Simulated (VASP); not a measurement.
# RhS2 in VASP: notebook

The runs below take RhS2 through single point, with PBE.

All numbers are computed with VASP 6.6.1; they aren't measurements. Logs are shortened: lines on timing, memory, paths and dates and some standing lists are left out, and cuts for length are marked.

## (1) The cell of the first run

The cell holds a sheet with vacuum, 3 atoms: a = 2.710 Å, b = 2.710 Å, c = 31.567 Å, α = 90.00°, β = 90.00°, γ = 120.00°.

The cell was generated, and may not be a known phase.

## (2) Single point, PBE, collinear spin, ferromagnetic start

File INCAR:

```
  ALGO = Normal
  DIPOL = 0.5 0.5 0.285
  EDIFF = 1E-6
  ENCUT = 400
  GGA = PE
  GGA_COMPAT = False
  IDIPOL = 3
  ISIF = 2
  ISMEAR = 0
  ISPIN = 2
  LASPH = True
  LCHARG = False
  LDIPOL = True
  LMAXMIX = 4
  LORBIT = 11
  LREAL = False
  LWAVE = False
  MAGMOM = 1 0 0
  NBANDS = 24
  NELM = 200
  NELMDL = -8
  PREC = Accurate
  SIGMA = 0.1
```

File KPOINTS:

```
k-points
0
Gamma
  6 6 1
```

File POSCAR:

```
RhS2
1.0
    2.7099619073     -0.0000002420      0.0000000000
   -1.3549807441      2.3468959760      0.0000000000
    0.0000000000      0.0000000000     31.5667588000
Rh S
1 2
Direct
    0.0000000000      0.0000000000      0.2851100443
    0.0000000000      0.0000000000      0.3572918690
    0.0000000000      0.0000000000      0.2129282196
```

Potentials or basis: VASP PAW PBE potentials, release 64 (Rh_pv, S).

Started as:

```console
cat potpaw_PBE.64/Rh_pv/POTCAR potpaw_PBE.64/S/POTCAR > POTCAR
mpirun -np 1 vasp_std > vasp.out
```

OUTCAR:

```text
EDIFF = 1E-6
   ENCUT = 400
   GGA = PE
   ISIF = 2
   ISMEAR = 0
   ISPIN = 2
   LASPH = True
   LORBIT = 11
   LREAL = False
   NELM = 200
   NELMDL = -8
   PREC = Accurate

 ion  position               nearest neighbor table
   1  0.000  0.000  0.285-   3 2.28   2 2.28
   2  0.000  0.000  0.357-   1 2.28
   3  0.000  0.000  0.213-   1 2.28

  LATTYP: Found a hexagonal cell.
 ALAT       =     2.7099619073
 C/A-ratio  =    11.6484142139

  Lattice vectors:

 A1 = (   2.7099619073,  -0.0000002420,   0.0000000000)
 A2 = (  -1.3549807441,   2.3468959760,   0.0000000000)
 A3 = (   0.0000000000,   0.0000000000,  31.5667588000)

Analysis of symmetry for initial positions (statically):
=====================================================================
 Subroutine PRICEL returns:
 Original cell was already a primitive cell.

 Routine SETGRP: Setting up the symmetry group for a
 hexagonal supercell.

 Subroutine GETGRP returns: Found 24 space group operations
 (whereof 12 operations were pure point group operations)
 out of a pool of 24 trial point group operations.

The static configuration has the point symmetry C_6v.
 The point group associated with its full space group is D_6h.

Analysis of symmetry for dynamics (positions and initial velocities):
=====================================================================
 Subroutine PRICEL returns:
 Original cell was already a primitive cell.

 Routine SETGRP: Setting up the symmetry group for a
 hexagonal supercell.

 Subroutine GETGRP returns: Found 24 space group operations
 (whereof 12 operations were pure point group operations)
 out of a pool of 24 trial point group operations.

The dynamic configuration has the point symmetry C_6v.
 The point group associated with its full space group is D_6h.

Analysis of structural, dynamic, and magnetic symmetry:
=====================================================================
 Subroutine PRICEL returns:
 Original cell was already a primitive cell.

 Routine SETGRP: Setting up the symmetry group for a
 hexagonal supercell.

 Subroutine GETGRP returns: Found 24 space group operations
 (whereof 12 operations were pure point group operations)
 out of a pool of 24 trial point group operations.

The overall configuration has the point symmetry C_6v.
 The point group associated with its full space group is D_6h.

 Subroutine INISYM returns: Found 24 space group operations
 (whereof 12 operations are pure point group operations),
 and found     1 'primitive' translations

----------------------------------------------------------------------------------------

                                     Primitive cell

  volume of cell :     200.7645

  direct lattice vectors                    reciprocal lattice vectors
     2.709961907 -0.000000242  0.000000000     0.369008896  0.213047341  0.000000000
    -1.354980744  2.346895976  0.000000000     0.000000038  0.426094749  0.000000000
     0.000000000  0.000000000 31.566758800     0.000000000  0.000000000  0.031678894

  length of vectors
     2.709961907  2.709961907 31.566758800     0.426094749  0.426094749  0.031678894

  position of ions in fractional coordinates (direct lattice)
     0.000000000  0.000000000  0.285110044
     0.000000000  0.000000000  0.357291869
     0.000000000  0.000000000  0.212928220

  ion indices of the primitive-cell ions
   primitive index   ion index
                 1           1
                 2           2
                 3           3

----------------------------------------------------------------------------------------

 KPOINTS: k-points

Automatic generation of k-mesh.
 Grid dimensions read from file:
 generate k-points for:    6    6    1

 Generating k-lattice:

  Cartesian coordinates                     Fractional coordinates (reciprocal lattice)
     0.061501483  0.035507890  0.000000000     0.166666667  0.000000000  0.000000000
     0.000000006  0.071015791  0.000000000     0.000000000  0.166666667  0.000000000
     0.000000000  0.000000000  0.031678894     0.000000000  0.000000000  1.000000000

  Length of vectors
     0.071015791  0.071015791  0.031678894

  Shift w.r.t. Gamma in fractional coordinates (k-lattice)
     0.000000000  0.000000000  0.000000000

 Subroutine IBZKPT returns following result:
 ===========================================

 Found      7 irreducible k-points:

 Following reciprocal coordinates:
            Coordinates               Weight
  0.000000  0.000000  0.000000      1.000000
  0.166667 -0.000000  0.000000      6.000000
  0.333333 -0.000000  0.000000      6.000000
  0.500000 -0.000000  0.000000      3.000000
  0.166667  0.166667  0.000000      6.000000
  0.333333  0.166667  0.000000     12.000000
  0.333333  0.333333  0.000000      2.000000
   k-points           NKPTS =      7   k-points in BZ     NKDIM =      7   number of bands    NBANDS=     24
   number of dos      NEDOS =    301   number of ions     NIONS =      3
   total plane-waves  NPLWV =  68040
   dimension x,y,z NGX =    18 NGY =   18 NGZ =  210
   dimension x,y,z NGXF=    36 NGYF=   36 NGZF=  420
   ions per type =               1   2
   NGX,Y,Z   is equivalent  to a cutoff of  11.04, 11.04, 11.06 a.u.
   NGXF,Y,Z  is equivalent  to a cutoff of  22.08, 22.08, 22.12 a.u.
 SYSTEM =  unknown system
   PREC   = accura    normal or accurate (medium, high low for compatibility)
   ISTART =      0    job   : 0-new  1-cont  2-samecut
   ICHARG =      2    charge: 1-file 2-atom 10-const
   ISPIN  =      2    spin polarized calculation?
   LNONCOLLINEAR =      F non collinear calculations
   LSORBIT =      F    spin-orbit coupling
   LASPH  =      T    aspherical Exc in radial PAW
   ENCUT  =  400.0 eV  29.40 Ry    5.42 a.u.   4.42  4.42 51.48*2*pi/ulx,y,z
   NELM   =    200;   NELMIN=  2; NELMDL= -8     # of ELM steps
   EDIFF  = 0.1E-05   stopping-criterion for ELM
   LREAL  =      F    real-space projection
   EDIFFG = 0.1E-04   stopping-criterion for IOM
   NSW    =      0    number of steps for IOM
   IBRION =     -1    ionic relax: 0-MD 1-quasi-New 2-CG
   NFREE  =      0    steps in history (QN), initial steepest desc. (CG)
   ISIF   =      2    stress and relaxation
   ISYM   =      2    0-nonsym 1-usesym 2-fastsym
   POTIM  = 0.5000    time-step for ionic-motion
   TEBEG  =    0.0;   TEEND  =   0.0 temperature during run
   PSTRESS=    0.0 pullay stress
   NELECT =      27.0000    total number of electrons
   NUPDOWN=      -1.0000    fix difference up-down
   EMIN   =  10.00;   EMAX   =-10.00  energy-range for DOS
   EFERMI =   0.00;   METHOD = LEGACY
   ISMEAR =     0;   SIGMA  =   0.10  broadening in eV -4-tet -1-fermi 0-gaus
   EFERMI_NEDOS =   21; number of points for ismear=-14 and -15
   IALGO  =     38    algorithm
   IMIX   =      4    mixing-type and parameters
     AMIX     =   0.40;   BMIX     =  1.00
     AMIX_MAG =   1.60;   BMIX_MAG =  1.00
  volume/ion in A,a.u.               =      66.92       451.61
  Fermi-wavevector in a.u.,A,eV,Ry     =   0.838752  1.585012  9.571774  0.703506
  Thomas-Fermi vector in A             =   1.952858
   LORBIT       =     11    0 simple, 1 ext, 2 COOP (PROOUT), +10 PAW based schemes
   GGA     = PE    functional components
   LHFCALC =     F    Hartree Fock is set to
   AEXX    =    0.0000 exact exchange contribution
   IVDW    =     0    specifies the selected vdW correction
   LEPSILON=     F    determine dielectric tensor
   LRPA    =     F    only Hartree local field effects (RPA)
 spin polarized calculation
 Gauss-broadening in eV      SIGMA  =   0.10
  energy-cutoff  :      400.00
  volume of cell :      200.76
 maximum number of plane-waves:      3721
 NGX is ok and might be reduce to    18

 dipolmoment           0.000000      0.000000      0.000004 electrons x Angstroem

 number of electron      27.0000004 magnetization       0.3119041

 dipolmoment           0.000000      0.000000     -0.000001 electrons x Angstroem

 Free energy of the ion-electron system (eV)
  ---------------------------------------------------
  ext. energy  EPLUGINS =         0.00000000
  ---------------------------------------------------
  free energy    TOTEN  =       -14.72064066 eV

  energy without entropy =      -14.70394433  energy(sigma->0) =      -14.71229249

 E-fermi :  -2.0773     XC(G=0):  -3.1324

 val. band max:       -2.0791890456   @ k =   0.3333   0.1667   0.0000
 cond. band min:      -1.9894091564   @ k =   0.1667   0.1667   0.0000
 fundamental gap:      0.0897798892
 Fermi energy:        -2.0772752161

 spin component 1

 k-point     1 :       0.0000    0.0000    0.0000
  band No.  band energies     occupation
      1     -48.5694      1.00000
      2     -48.2383      1.00000
      3     -48.2383      1.00000
      4     -17.8424      1.00000
      5     -17.5695      1.00000
      6      -8.5114      1.00000
[... 16 lines left out ...]
     23       4.3784      0.00000
     24       5.5587      0.00000

 k-point     2 :       0.1667   -0.0000    0.0000
  band No.  band energies     occupation
      1     -48.5518      1.00000
      2     -48.3674      1.00000
      3     -48.2692      1.00000
      4     -17.2318      1.00000
      5     -16.9610      1.00000
      6      -7.9497      1.00000
[... 16 lines left out ...]
     23       5.1767      0.00000
     24       6.2531      0.00000
[... 106 lines left out ...]
     23       8.7854      0.00000
     24       8.8520      0.00000

 k-point     7 :       0.3333    0.3333    0.0000
  band No.  band energies     occupation
      1     -48.5947      1.00000
      2     -48.5947      1.00000
      3     -48.4897      1.00000
      4     -13.4302      1.00000
      5     -12.9799      1.00000
      6      -7.4935      1.00000
[... 16 lines left out ...]
     23       9.8081      0.00000
     24      10.5184      0.00000
 Fermi energy:        -2.0772752161

 spin component 2

 k-point     1 :       0.0000    0.0000    0.0000
  band No.  band energies     occupation
      1     -48.4338      1.00000
      2     -47.9996      1.00000
      3     -47.9996      1.00000
      4     -17.8105      1.00000
      5     -17.5363      1.00000
      6      -8.4911      1.00000
[... 16 lines left out ...]
     23       4.3683      0.00000
     24       5.5514      0.00000

 k-point     2 :       0.1667   -0.0000    0.0000
  band No.  band energies     occupation
      1     -48.4162      1.00000
      2     -48.1295      1.00000
      3     -48.0307      1.00000
      4     -17.2001      1.00000
      5     -16.9280      1.00000
      6      -7.9260      1.00000
[... 16 lines left out ...]
     23       5.1659      0.00000
     24       6.2457      0.00000
[... 106 lines left out ...]
     23       8.7942      0.00000
     24       8.8554      0.00000

 k-point     7 :       0.3333    0.3333    0.0000
  band No.  band energies     occupation
      1     -48.3580      1.00000
      2     -48.3580      1.00000
      3     -48.3539      1.00000
      4     -13.4019      1.00000
      5     -12.9518      1.00000
      6      -7.4364      1.00000
[... 16 lines left out ...]
     23       9.8538      0.00000
     24      10.5291      0.00000

------------------------ aborting loop because EDIFF is reached ----------------------------------------

 vacuum level on the upper side and lower side of the slab       (xc-potential included)        -0.130        -0.133

  FORCE on cell =-STRESS in cart. coord.  units (eV):
  Direction    XX          YY          ZZ          XY          YZ          ZX
  --------------------------------------------------------------------------------------
  -------------------------------------------------------------------------------------
  Total       -0.1029626     -0.1029626     -0.1616385      0.0000000     -0.0000000      0.0000000
  in kB       -0.8216806     -0.8216806     -1.2899369      0.0000000     -0.0000000      0.0000000
  external PRESSURE =      -0.9777660 kB  Pullay stress =       0.0000000 kB

 VOLUME and BASIS-vectors are now :
 -----------------------------------------------------------------------------
  energy-cutoff  :      400.00
  volume of cell :      200.76
      direct lattice vectors                 reciprocal lattice vectors
     2.709961907 -0.000000242  0.000000000     0.369008896  0.213047341  0.000000000
    -1.354980744  2.346895976  0.000000000     0.000000038  0.426094749  0.000000000
     0.000000000  0.000000000 31.566758800     0.000000000  0.000000000  0.031678894

 POSITION                                       TOTAL-FORCE (eV/Angst)
 -----------------------------------------------------------------------------------
      0.00000      0.00000      9.00000        -0.000000     -0.000000      0.000000
      0.00000      0.00000     11.27855         0.000000      0.000000     -0.004962
      0.00000      0.00000      6.72145        -0.000000     -0.000000      0.004962
 -----------------------------------------------------------------------------------
    total drift:                               -0.000000     -0.000000      0.000217

  FREE ENERGIE OF THE ION-ELECTRON SYSTEM (eV)
  ---------------------------------------------------
  free  energy   TOTEN  =       -14.7206406584 eV

  energy  without entropy=      -14.7039443285  energy(sigma->0) =      -14.71229249

 vacuum level on the upper side and lower side of the slab         3.028         3.026

 total charge

# of ion       s       p       d       tot
------------------------------------------
    1        0.388   6.297   7.131  13.816
    2        1.412   2.125   0.000   3.538
    3        1.412   2.125   0.000   3.538
--------------------------------------------------
tot          3.213  10.548   7.131  20.891

 magnetization (x)

# of ion       s       p       d       tot
------------------------------------------
    1       -0.001  -0.000   0.252   0.251
    2        0.001   0.017   0.000   0.018
    3        0.001   0.017   0.000   0.018
--------------------------------------------------
tot          0.001   0.034   0.252   0.287
```

It took 4 min on 1 thread of Intel Xeon (Emerald Rapids), shared host; peak memory 0.31 GiB.

What came out:

* Free energy: -14.7206 eV
* Largest force: 0.005 eV/Å
* Net moment: 0.31 μB per cell
* Site moments: Rh +0.25; S +0.02 μB
* Valence electrons inside the program's atomic spheres: Rh 13.82; S 3.54

Forces in eV/Å, atoms in the order of the input:
```
Rh   0.000  0.000  0.000
S    0.000  0.000 -0.005
S    0.000  0.000  0.005
```

Caveat: the k points lie up to 0.45 Å⁻¹ apart; a moment this small can come from the mesh or the smearing.

(Part 1 of 2 ends here.)
